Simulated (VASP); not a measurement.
# AcP (Pm-3m) in VASP: notebook

AcP is run at these levels: PBE; tasks: single point.

All numbers are computed with VASP 6.6.1; they aren't measurements. Logs are shortened: lines on timing, memory, paths and dates and some standing lists are left out, and cuts for length are marked.

### 1 The cell of the first run

The structure is cubic, space group Pm-3m (No. 221). Conventional cell: a = 3.842 Å, b = 3.842 Å, c = 3.842 Å, α = 90.00°, β = 90.00°, γ = 90.00°. Ac (site symmetry m-3m) has 8 P at 3.33 Å and 6 Ac at 3.84 Å within 4.4 Å. Within 4.4 Å of P (site symmetry m-3m) lie 8 Ac at 3.33 Å and 6 P at 3.84 Å.

### 2 Single point, PBE

INCAR reads:

```
SYSTEM = AcP
PREC = Accurate
ENCUT = 520
EDIFF = 1E-6
ISMEAR = 0
SIGMA = 0.05
LREAL = .FALSE.
LASPH = .TRUE.
NELM = 100
ALGO = Fast
ISIF = 2
LWAVE = .FALSE.
LCHARG = .FALSE.
GGA = PE
NBANDS = 15
```

KPOINTS reads:

```
regular mesh
0
G
  10 10 10
  0 0 0
```

POSCAR reads:

```
AcP
1.0
    3.8415933962      0.0000000000      0.0000000000
    0.0000000000      3.8415933962      0.0000000000
    0.0000000000      0.0000000000      3.8415933962
Ac P
1 1
Direct
    0.0000000000      0.0000000000      0.0000000000
    0.5000000000      0.5000000000      0.5000000000
```

Potentials or basis: VASP PAW PBE potentials, release 64 (Ac, P).

Launch:

```
cat potpaw_PBE.64/Ac/POTCAR potpaw_PBE.64/P/POTCAR > POTCAR
mpirun -np 1 vasp_std > vasp.out
```

OUTCAR:

```text
SYSTEM = AcP
   PREC = Accurate
   ENCUT = 520
   EDIFF = 1E-6
   ISMEAR = 0
   LREAL = .FALSE.
   LASPH = .TRUE.
   NELM = 100
   ISIF = 2
   GGA = PE

 ion  position               nearest neighbor table
   1  0.000  0.000  0.000-
   2  0.500  0.500  0.500-

  LATTYP: Found a simple cubic cell.
 ALAT       =     3.8415933962

  Lattice vectors:

 A1 = (   3.8415933962,   0.0000000000,   0.0000000000)
 A2 = (   0.0000000000,   3.8415933962,   0.0000000000)
 A3 = (   0.0000000000,   0.0000000000,   3.8415933962)

Analysis of symmetry for initial positions (statically):
=====================================================================
 Subroutine PRICEL returns:
 Original cell was already a primitive cell.

 Routine SETGRP: Setting up the symmetry group for a
 simple cubic supercell.

 Subroutine GETGRP returns: Found 48 space group operations
 (whereof 48 operations were pure point group operations)
 out of a pool of 48 trial point group operations.

The static configuration has the point symmetry O_h .

Analysis of symmetry for dynamics (positions and initial velocities):
=====================================================================
 Subroutine PRICEL returns:
 Original cell was already a primitive cell.

 Routine SETGRP: Setting up the symmetry group for a
 simple cubic supercell.

 Subroutine GETGRP returns: Found 48 space group operations
 (whereof 48 operations were pure point group operations)
 out of a pool of 48 trial point group operations.

The dynamic configuration has the point symmetry O_h .

 Subroutine INISYM returns: Found 48 space group operations
 (whereof 48 operations are pure point group operations),
 and found     1 'primitive' translations

----------------------------------------------------------------------------------------

                                     Primitive cell

  volume of cell :      56.6936

  direct lattice vectors                    reciprocal lattice vectors
     3.841593396  0.000000000  0.000000000     0.260308652  0.000000000  0.000000000
     0.000000000  3.841593396  0.000000000     0.000000000  0.260308652  0.000000000
     0.000000000  0.000000000  3.841593396     0.000000000  0.000000000  0.260308652

  length of vectors
     3.841593396  3.841593396  3.841593396     0.260308652  0.260308652  0.260308652

  position of ions in fractional coordinates (direct lattice)
     0.000000000  0.000000000  0.000000000
     0.500000000  0.500000000  0.500000000

[... 88 lines left out ...]
   NUPDOWN=      -1.0000    fix difference up-down
   EMIN   =  10.00;   EMAX   =-10.00  energy-range for DOS
   EFERMI =   0.00;   METHOD = LEGACY
   ISMEAR =     0;   SIGMA  =   0.05  broadening in eV -4-tet -1-fermi 0-gaus
   EFERMI_NEDOS =   21; number of points for ismear=-14 and -15
   IALGO  =     68    algorithm
   IMIX   =      4    mixing-type and parameters
     AMIX     =   0.40;   BMIX     =  1.00
     AMIX_MAG =   1.60;   BMIX_MAG =  1.00
  volume/ion in A,a.u.               =      28.35       191.29
  Fermi-wavevector in a.u.,A,eV,Ry     =   1.073833  2.029250 15.689115  1.153117
  Thomas-Fermi vector in A             =   2.209644
   LORBIT       =      0    0 simple, 1 ext, 2 COOP (PROOUT), +10 PAW based schemes
   GGA     = PE    functional components
   LHFCALC =     F    Hartree Fock is set to
   AEXX    =    0.0000 exact exchange contribution
   IVDW    =     0    specifies the selected vdW correction
   LEPSILON=     F    determine dielectric tensor
   LRPA    =     F    only Hartree local field effects (RPA)
 non-spin polarized calculation
 RMM-DIIS sequential band-by-band and
 Gauss-broadening in eV      SIGMA  =   0.05
  energy-cutoff  :      520.00
  volume of cell :       56.69
 maximum number of plane-waves:      1568
 NGX is ok and might be reduce to    30
   NGX = 15   NGY = 15   NGZ = 15

 number of electron      16.0000000 magnetization

 Free energy of the ion-electron system (eV)
  ---------------------------------------------------
  ext. energy  EPLUGINS =         0.00000000
  ---------------------------------------------------
  free energy    TOTEN  =       -11.63286992 eV

  energy without entropy =      -11.63197878  energy(sigma->0) =      -11.63242435

 E-fermi :   6.7280     XC(G=0): -10.0786

 val. band max:        6.6859824435   @ k =   0.1000   0.1000   0.0000
 cond. band min:       6.7462985610   @ k =   0.1000   0.0000   0.0000
 fundamental gap:      0.0603161175
 Fermi energy:         6.7280252286

 k-point     1 :       0.0000    0.0000    0.0000
  band No.  band energies     occupation
      1     -28.5647      2.00000
      2      -7.9200      2.00000
      3      -7.9200      2.00000
      4      -7.9200      2.00000
      5      -3.1238      2.00000
      6       6.2242      2.00000
      7       6.2242      2.00000
      8       6.8385      0.00178
      9       6.8385      0.00178
     10       6.8385      0.00178
     11       9.4239      0.00000
     12      11.5930      0.00000
     13      11.5935      0.00000
     14      11.5955      0.00000
[... 401 lines left out ...]
      2      -8.6785      2.00000
      3      -7.9595      2.00000
      4      -7.9301      2.00000
      5      -2.0795      2.00000
      6       3.8820      2.00000
      7       5.6867      2.00000
      8       6.2071      2.00000
      9       7.3464      0.00000
     10       9.2046      0.00000
     11      10.0664      0.00000
     12      10.5773      0.00000
     13      11.4047      0.00000
     14      11.6784      0.00000
     15      12.1241      0.00000

 [... further k-points ...]

------------------------ aborting loop because EDIFF is reached ----------------------------------------

  FORCE on cell =-STRESS in cart. coord.  units (eV):
  Direction    XX          YY          ZZ          XY          YZ          ZX
  --------------------------------------------------------------------------------------
  -------------------------------------------------------------------------------------
  Total       -1.1964373     -1.1964373     -1.1964373     -0.0000000      0.0000000     -0.0000000
  in kB      -33.8116475    -33.8116475    -33.8116475     -0.0000000      0.0000000     -0.0000000
  external PRESSURE =     -33.8116475 kB  Pullay stress =       0.0000000 kB

 VOLUME and BASIS-vectors are now :
 -----------------------------------------------------------------------------
  energy-cutoff  :      520.00
  volume of cell :       56.69
      direct lattice vectors                 reciprocal lattice vectors
     3.841593396  0.000000000  0.000000000     0.260308652  0.000000000  0.000000000
     0.000000000  3.841593396  0.000000000     0.000000000  0.260308652  0.000000000
     0.000000000  0.000000000  3.841593396     0.000000000  0.000000000  0.260308652

 POSITION                                       TOTAL-FORCE (eV/Angst)
 -----------------------------------------------------------------------------------
      0.00000      0.00000      0.00000         0.000000      0.000000      0.000000
      1.92080      1.92080      1.92080         0.000000      0.000000      0.000000
 -----------------------------------------------------------------------------------
    total drift:                               -0.000000     -0.000000     -0.000000

  FREE ENERGIE OF THE ION-ELECTRON SYSTEM (eV)
  ---------------------------------------------------
  free  energy   TOTEN  =       -11.6328699198 eV

  energy  without entropy=      -11.6319787833  energy(sigma->0) =      -11.63242435
```

Run time: 64 s. Hardware: 1 thread of Intel Xeon Platinum 8259CL at 2.50GHz (Skylake/Cascade Lake), shared host; peak memory 0.21 GiB.

What came out:

* Free energy: -11.6329 eV
* Pressure: -3.4 GPa
* Band gap on the k mesh: zero (bands 8 and 9 overlap by 0.33 eV)

Levels at points of the mesh, in eV from the Fermi level:
```csv
k point,band 4,band 5,band 6,band 7,band 8,band 9,band 10,band 11,band 12,band 13
"(0.00, 0.00, 0.00)",-14.65,-9.85,-0.50,-0.50,0.11,0.11,0.11,2.70,4.86,4.87
"(0.50, 0.00, 0.00)",-14.53,-8.30,-4.08,-0.82,-0.82,0.53,2.81,4.35,4.64,4.64
"(0.50, 0.50, 0.00)",-14.43,-8.91,-1.57,-1.57,-0.11,0.21,2.57,2.65,2.65,4.58
"(0.50, 0.50, 0.50)",-15.33,-8.15,-3.50,-3.50,-3.50,4.72,4.72,4.72,5.94,5.98
```

Caveat: the cell stands under tension; spin-orbit coupling is left out, which moves the levels of the heavy elements.

### 3 Single point, PBE

This run uses another cell than the first one, of 26.78 Å³/atom.

INCAR reads:

```
SYSTEM = AcP
PREC = Accurate
ENCUT = 520
EDIFF = 1E-6
ISMEAR = 0
SIGMA = 0.05
LREAL = .False.
LASPH = .True.
NELM = 100
ALGO = Normal
ISIF = 2
LWAVE = .False.
LCHARG = .False.
GGA = PE
NBANDS = 15
```

KPOINTS reads:

```
regular mesh
0
Gamma
  10 10 10
  0 0 0
```

POSCAR reads:

```
AcP
1.0
    3.7696690099      0.0000000000      0.0000000000
    0.0000000000      3.7696690099      0.0000000000
    0.0000000000      0.0000000000      3.7696690099
Ac P
1 1
Direct
    0.0000000000      0.0000000000      0.0000000000
    0.5000000000      0.5000000000      0.5000000000
```

Potentials or basis: VASP PAW PBE potentials, release 64 (Ac, P).

Launch:

```
cat potpaw_PBE.64/Ac/POTCAR potpaw_PBE.64/P/POTCAR > POTCAR
mpirun -np 1 vasp_std > vasp.out
```

OUTCAR:

```text
SYSTEM = AcP
   PREC = Accurate
   ENCUT = 520
   EDIFF = 1E-6
   ISMEAR = 0
   LREAL = .False.
   LASPH = .True.
   NELM = 100
   ISIF = 2
   GGA = PE

 ion  position               nearest neighbor table
   1  0.000  0.000  0.000-   2 3.26   2 3.26   2 3.26   2 3.26   2 3.26   2 3.26   2 3.26   2 3.26

   2  0.500  0.500  0.500-   1 3.26   1 3.26   1 3.26   1 3.26   1 3.26   1 3.26   1 3.26   1 3.26

  LATTYP: Found a simple cubic cell.
 ALAT       =     3.7696690099

  Lattice vectors:

 A1 = (   3.7696690099,   0.0000000000,   0.0000000000)
[... 619 lines left out ...]

  FORCE on cell =-STRESS in cart. coord.  units (eV):
  Direction    XX          YY          ZZ          XY          YZ          ZX
  --------------------------------------------------------------------------------------
  -------------------------------------------------------------------------------------
  Total       -0.0142987     -0.0142987     -0.0142987     -0.0000000      0.0000000     -0.0000000
  in kB       -0.4276603     -0.4276603     -0.4276603     -0.0000000      0.0000000     -0.0000000
  external PRESSURE =      -0.4276603 kB  Pullay stress =       0.0000000 kB

 VOLUME and BASIS-vectors are now :
 -----------------------------------------------------------------------------
  energy-cutoff  :      520.00
  volume of cell :       53.57
      direct lattice vectors                 reciprocal lattice vectors
     3.769669010  0.000000000  0.000000000     0.265275279  0.000000000  0.000000000
     0.000000000  3.769669010  0.000000000     0.000000000  0.265275279  0.000000000
     0.000000000  0.000000000  3.769669010     0.000000000  0.000000000  0.265275279

 POSITION                                       TOTAL-FORCE (eV/Angst)
 -----------------------------------------------------------------------------------
      0.00000      0.00000      0.00000         0.000000      0.000000      0.000000
      1.88483      1.88483      1.88483         0.000000      0.000000      0.000000
 -----------------------------------------------------------------------------------
    total drift:                               -0.000000      0.000000      0.000000

  FREE ENERGIE OF THE ION-ELECTRON SYSTEM (eV)
  ---------------------------------------------------
  free  energy   TOTEN  =       -11.6678623187 eV

  energy  without entropy=      -11.6670400733  energy(sigma->0) =      -11.66745120
```

It took 31 s on 1 thread of Intel Xeon Platinum 8259CL at 2.50GHz (Skylake/Cascade Lake), shared host; peak memory 0.2 GiB.

Results:

```
Free energy            : -11.6679 eV
Pressure               : 0.0 GPa
Band gap on the k mesh : zero (bands 8 and 9 overlap by 0.37 eV)
```

Levels at points of the mesh, in eV from the Fermi level:
```csv
k point,band 6,band 7,band 8,band 9,band 10,band 11
"(0.00, 0.00, 0.00)",-0.60,-0.60,0.16,0.16,0.16,3.23
"(0.50, 0.00, 0.00)",-4.23,-0.87,-0.87,0.52,2.73,4.49
"(0.50, 0.50, 0.00)",-1.56,-1.56,-0.09,0.20,2.72,2.72
"(0.50, 0.50, 0.50)",-3.73,-3.73,-3.73,4.96,4.96,4.96
```

Caveat: spin-orbit coupling is left out, which moves the levels of the heavy elements.

The gap in the log of VASP goes by the Fermi energy; the results here count the filled bands.